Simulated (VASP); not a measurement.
**TlBr: elastic constants with PBEsol**

The system is TlBr.

```
Tl Br
1.0
     3.64733    0.00000    0.00000
     0.00000    3.64733    0.00000
     0.00000    0.00000    3.64733
Tl Br
1 1
Cartesian
  0.0000 0.0000 0.0000
  1.8237 1.8237 1.8237
```

| Property | Result |
| --- | --- |
| Program | VASP 6.6.1 |
| Task | elastic constants |
| Functional | PBEsol |
| Potentials or basis | VASP PAW PBE potentials, release 64 (Tl_d, Br) |
| Cutoff | 500 eV |
| k mesh | 6 × 6 × 6 |
| Occupations | gaussian, width 0.01 eV |
| Spin | no spin polarisation |
| Dipole correction | no |
| Ions in elastic constants | relaxed |
| Further INCAR settings | ALGO = Normal; EDIFF = 1e-08; IBRION = 6; POTIM = 0.015; NSW = 1; ISIF = 3 |

```json
{"Elastic constants C11, C12, C44": "91, 64, 35 GPa", "Voigt bulk modulus": "73 GPa", "Highest phonon frequency at Γ, LO-TO splitting left out": "93 cm⁻¹"}
```

Phonon frequencies in cm⁻¹ (negative: imaginary):
| q point | frequencies |
| --- | --- |
| (0.000, 0.000, 0.000) | 0 0 0 93 93 93 |

Elastic tensor in Voigt notation (GPa, in the Cartesian axes of the cell as first typed):
```
91 64 64  0  0  0
64 91 64  0  0  0
64 64 91  0  0  0
 0  0  0 35  0  0
 0  0  0  0 35  0
 0  0  0  0  0 35
```

Clamped-ion elastic tensor (GPa):
```
91 64 64  0  0  0
64 91 64  0  0  0
64 64 91  0  0  0
 0  0  0 35  0  0
 0  0  0  0 35  0
 0  0  0  0  0 35
```

Wall time 9.2 min on 1 thread of Intel Xeon 8259CL, on a shared host, peak memory 0.24 GiB.

On the elastic constants: the cell is under a pressure of 10.0 GPa, the mean of the first three numbers on the first "in kB" line of OUTCAR. By convention, VASP's IBRION = 6 tables give the curvature of the energy in logarithmic strain, while the moduli and stability follow from the slopes of stress against strain. In a stressed cell the two differ by the pressure in the nine constants of the upper-left block (C11, C12, …, C33). So 10.0 GPa was added to those nine, and the others, such as C44, are unchanged. That makes C11 91 GPa in place of 81, and the Voigt bulk modulus 73 GPa in place of 63.

Caveat: the cell is under stress, which shifts elastic constants; the PAW data sets were made with another functional, which shifts forces and pressure a little.
